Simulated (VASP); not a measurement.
Here is a VASP 6.6.1 calculation.

File POSCAR:

```
Fe3Co
1.0
    4.0235794450      0.0000000000      0.0000000000
    0.0000000000      4.0235794450      0.0000000000
    0.0000000000      0.0000000000      2.8277051700
Fe Co
3 1
Direct
    0.5000000000      0.5000000000      0.0000000000
    0.5000000000      0.0000000000      0.5000000000
    0.0000000000      0.5000000000      0.5000000000
    0.0000000000      0.0000000000      0.0000000000
```

INCAR.step1

```
SYSTEM = Fe3Co
PREC = Accurate
ENCUT = 520
ISMEAR = 0
SIGMA = 0.1
LREAL = .False.
LASPH = .True.
NELM = 150
ISPIN = 2
MAGMOM = 2.96 3.16 3.16 2.11
LMAXMIX = 4
NBANDS = 28
GGA = PE
ALGO = Normal
EDIFF = 1E-4
LWAVE = .True.
LCHARG = .False.
```

File INCAR.step2:

```
SYSTEM = Fe3Co
PREC = Accurate
ENCUT = 520
EDIFF = 1E-6
ISMEAR = 0
SIGMA = 0.1
LREAL = .False.
LASPH = .True.
NELM = 150
ALGO = Normal
ISIF = 2
LWAVE = .False.
LCHARG = .False.
ISPIN = 2
MAGMOM = 2.96 3.16 3.16 2.11
LORBIT = 11
LMAXMIX = 4
METAGGA = R2SCAN
LMIXTAU = .True.
NBANDS = 28
ISTART = 1
```

The input KPOINTS:

```
Automatic mesh
0
Gamma
  4 4 6
  0 0 0
```

Potentials or basis: VASP PAW PBE potentials, release 64 (Fe, Co).

The run is started by

```sh
$ cat potpaw_PBE.64/Fe/POTCAR potpaw_PBE.64/Co/POTCAR > POTCAR
$ cp INCAR.step1 INCAR
$ mpirun -np 1 vasp_std > vasp.out
$ cp INCAR.step2 INCAR
$ mpirun -np 1 vasp_std > vasp.out
```

**Question.** Predict the net moment.

**Answer.** 9.93 μB per cell.

**Question.** What does it give for the site moments?

**Answer.** Fe +2.67, +2.83 (each value once); Co +1.84 μB.

**Question.** What does it give for the pressure?

**Answer.** 1.3 GPa.

Stress tensor (GPa, compression positive):
```
1.42 0.00 0.00
0.00 1.42 0.00
0.00 0.00 1.20
```

Caveat: the k points lie up to 0.39 Å⁻¹ apart; the PAW data sets were made with another functional, which shifts forces and pressure a little.

Time and hardware: the r2SCAN single point behind this (4 atoms in its input) took 7 min (wall time) on one MPI rank of Intel Xeon 8259CL. The host was shared with other jobs, which can slow a run.
